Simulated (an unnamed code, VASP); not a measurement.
**NaRh5 in VASP and in the unnamed code**

Contents of INCAR:

```
SYSTEM = NaRh5
ALGO = Normal ; EDIFF = 1E-6
ENCUT = 500 ; GGA = PE
GGA_COMPAT = .FALSE. ; ISIF = 2
ISMEAR = 1 ; LASPH = .TRUE.
LCHARG = .FALSE. ; LREAL = .FALSE.
LWAVE = .FALSE. ; NBANDS = 50
NELM = 120 ; PREC = Accurate
SIGMA = 0.1144
```

The input KPOINTS:

```
k-points
0
G
  6 6 6
  0 0 0
```

Contents of POSCAR:

```
NaRh5
1.0
    4.9735600000      0.0000000000      0.0000000000
   -2.4867800000      4.3072300000      0.0000000000
    0.0000000000      0.0000000000      4.1439920000
Na Rh
1 5
Direct
    0.0000000000      0.0000000000      0.0000000000
    0.5000000000      0.0000000000      0.5000000000
    0.5000000000      0.5000000000      0.5000000000
    0.0000000000      0.5000000000      0.5000000000
    0.3333000000      0.6667000000      0.0000000000
    0.6666000000      0.3333000000      0.0000000000
```

Input for the unnamed code:

```yaml
crystal:
  lattice:
    - [4.97356, 0.0, 0.0]
    - [-2.48678, 4.30723, 0.0]
    - [0.0, 0.0, 4.143992]
  atoms:
    - { symbol: Na, position: [0.0, 0.0, 0.0] }
    - { symbol: Rh, position: [0.5, 0.0, 0.5] }
    - { symbol: Rh, position: [0.5, 0.5, 0.5] }
    - { symbol: Rh, position: [0.0, 0.5, 0.5] }
    - { symbol: Rh, position: [0.3333, 0.6667, 0.0] }
    - { symbol: Rh, position: [0.6666, 0.3333, 0.0] }
  symmetry: { tolerance: 0.0003 }
kpoints:
  mp_grid: { grid: [6, 6, 6], shift: [0, 0, 0] }
  band_path:
    path:
      - [0.0, 0.0, 0.0]
      - [0.49999997, 4.0e-08, 0.0]
      - [0.33333331, 0.33333339, 0.0]
      - [0.0, 0.0, 0.0]
      - [0.0, 0.0, 0.5]
      - [0.49999997, 4.0e-08, 0.5]
      - [0.33333331, 0.33333339, 0.5]
      - [0.0, 0.0, 0.5]
      - [0.49999997, 4.0e-08, 0.5]
      - [0.49999997, 4.0e-08, 0.0]
      - [0.33333331, 0.33333339, 0.5]
    npoints: 6
magnetization:
  spin_polarized: false
scf:
  occupations: { method: methfessel_paxton, width: 0.1144 }
  lower_state_search: "off"
  max_iter: 200
hamiltonian:
  pseudopotentials: { kind: paw }
  xc: pbe
basis:
  ecutwfc: 420
  fft_grid_basis: typed
output:
  forces: true
  stress: true
  eigenvalues: true
  bader: true
  populations: true
  elf: true
  write_potential: true
  volumetric_format: npy
  dos:
    e_range: [-12, 8]
    de: 0.05
    projected: { site_lists: { Na: [Na], Rh: [Rh] } }
checkpoint:
  read: saved_state
```

Alike in both runs: task single point; functional PBE; k mesh 6 × 6 × 6; occupations methfessel-paxton of order 1, width 0.1144 eV; no spin polarisation.

```csv
,VASP,unnamed code
version,VASP 6.6.1,unnamed code
potentials or method,"VASP PAW PBE potentials, release 64 (Na_pv, Rh_pv)",PAW plane waves
plane-wave cutoff (eV),500,420
valence electrons in the cell,82,94
```

```csv
,VASP,unnamed code,unnamed code less VASP
pressure (GPa),27.6,27.5,-0.13
"traceless stress, the component that is largest in VASP (GPa)",3.37,3.40,+0.032
```

With one functional, cell and mesh, what is left measures potentials, basis and numerics. VASP's potentials hold 82 valence electrons a cell and the unnamed code's 94, so a difference there can come from the potentials and not from the codes. The unnamed code's warnings: structure snapped to symmetry.
